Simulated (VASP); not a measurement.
Ti:

```
Ti
1.0
     2.93573    0.00000    0.00000
    -1.46787    2.54242    0.00000
     0.00000    0.00000    4.64086
Ti
2
Direct
  0.33333 0.66667 0.25000
  0.66667 0.33333 0.75000
```

| Item | Value |
| --- | --- |
| Program | VASP 6.6.1 |
| Task | relaxation of cell and atoms |
| Functional | LDA |
| Potentials or basis | VASP PAW LDA potentials, release 64 (Ti_sv) |
| Cutoff | 600 eV |
| k mesh | 9 × 9 × 4 |
| Occupations | gaussian, width 0.1 eV |
| Spin | no spin polarisation |

At the start: pressure -8.3 GPa; volume 17.32 Å³/atom.

Question: How do energy, volume and symmetry change on relaxing?

Answer: Over 3 steps the energy falls by 34.1 meV/atom and the volume is 16.09 Å³/atom (-7.1 %); space group P6_3/mmc (No. 194, to 0.1 Å) before and after.

Step by step:
```csv
step,energy change (eV),largest force (eV/Å),pressure (GPa),volume (Å³)
1,0.0000,0.0000,-8.29,34.64
2,-0.0237,0.0000,8.15,30.34
3,-0.0682,0.0000,-0.07,32.17
```

Final structure:
```
CELL_PARAMETERS angstrom
2.86645 0.00000 0.00000
-1.43323 2.48242 0.00000
0.00000 0.00000 4.52105
ATOMIC_POSITIONS crystal
Ti 0.33333 0.66667 0.25000
Ti 0.66667 0.33333 0.75000
```

The LDA cell relaxation behind this (2 atoms in its input) took 29 s of wall time on one MPI rank of AMD EPYC 9R45 (Zen 5). Command: `mpirun -np 1 vasp_std > vasp.out`. The host was shared, so the time is rough.
